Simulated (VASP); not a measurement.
Wanted: the native input for a VASP 6.6.1 run.

- Task: single point
- Functional: PBEsol
- Potentials or basis: VASP PAW PBE potentials, release 64 (Ga_d, P)
- Cutoff: 520 eV
- k mesh: 10 × 10 × 10
- Occupations: gaussian, width 0.05 eV
- Spin: no spin polarisation
- Dipole correction: no
- Further INCAR settings: ALGO = Normal; EDIFF = 1e-06; NBANDS = 16

The structure of GaP lies in POSCAR:

```
GaP
1.0
    0.0000000000      2.7056474581      2.7056474581
    2.7192436765     -0.0135962184      2.7192436765
    2.7192436765      2.7192436765     -0.0135962184
Ga P
1 1
Direct
    0.0000000000      0.0000000000      0.0000000000
    0.7500000000      0.7500000000      0.7500000000
```

One way to write it, as run:

INCAR

```
SYSTEM = GaP
  PREC = Accurate
  ENCUT = 520
  EDIFF = 1E-6
  ISMEAR = 0
  SIGMA = 0.05
  LREAL = .FALSE.
  LASPH = .TRUE.
  NELM = 80
  ALGO = Normal
  ISIF = 2
  LWAVE = .FALSE.
  LCHARG = .FALSE.
  GGA = PS
  NBANDS = 16
```

KPOINTS

```
Automatic mesh
0
G
  10 10 10
  0 0 0
```

Potentials or basis: VASP PAW PBE potentials, release 64 (Ga_d, P).

Run with:

```console
$ cat potpaw_PBE.64/Ga_d/POTCAR potpaw_PBE.64/P/POTCAR > POTCAR
$ mpirun -np 1 vasp_std > vasp.out
```

It gave:

| Property | Result |
| --- | --- |
| Pressure | -0.1 GPa |
| Largest force | 0.076 eV/Å |
| Band gap on the k mesh | 1.45 eV (least direct gap 1.79 eV) |

Caveat: the PAW data sets were made with another functional, which shifts forces and pressure a little.

Run time: 54 s on 1 thread of AMD EPYC 9R45 96-Core Processor (Zen 5), on a shared host, peak memory 0.21 GiB.
